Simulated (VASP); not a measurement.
Wanted: the native input for a VASP 6.6.1 run.

```
Task                   : single point
Functional             : PBE
Potentials or basis    : VASP PAW PBE potentials, release 64 (Na_pv, Sc_sv)
Cutoff                 : 520 eV
k mesh                 : 6 × 6 × 6
Occupations            : gaussian, width 0.1 eV
Spin                   : no spin polarisation
Dipole correction      : no
Further INCAR settings : ALGO = Normal; EDIFF = 1e-07; NBANDS = 16
```

The structure of NaSc lies in POSCAR:

```
NaSc
1.0
    3.4508996149      0.0000000000      0.0000000000
    0.0000000000      3.4508996149      0.0000000000
    0.0000000000      0.0000000000      3.4508996149
Na Sc
1 1
Direct
    0.0000000000      0.0000000000      0.0000000000
    0.5000000000      0.5000000000      0.5000000000
```

One way to write it, as run:

INCAR

```
SYSTEM = NaSc
PREC = Accurate ; ENCUT = 520
EDIFF = 1E-7 ; ISMEAR = 0
SIGMA = 0.1 ; LREAL = .False.
LASPH = .True. ; NELM = 60
ALGO = Normal ; ISIF = 2
LWAVE = .False. ; LCHARG = .False.
GGA = PE ; NBANDS = 16
```

KPOINTS

```
regular mesh
0
Gamma
  6 6 6
  0 0 0
```

Potentials or basis: VASP PAW PBE potentials, release 64 (Na_pv, Sc_sv).

Command:

```console
$ cat potpaw_PBE.64/Na_pv/POTCAR potpaw_PBE.64/Sc_sv/POTCAR > POTCAR
$ mpirun -np 1 vasp_std > vasp.out
```

It gave:

| Item | Value |
| --- | --- |
| Pressure | 13.8 GPa |
| Band gap on the k mesh | zero (bands 9 and 10 overlap by 0.52 eV) |

Caveat: the cell stands under pressure.

It took 21 s on 1 thread of Intel Xeon 8259CL, on a shared host, peak memory 0.16 GiB.
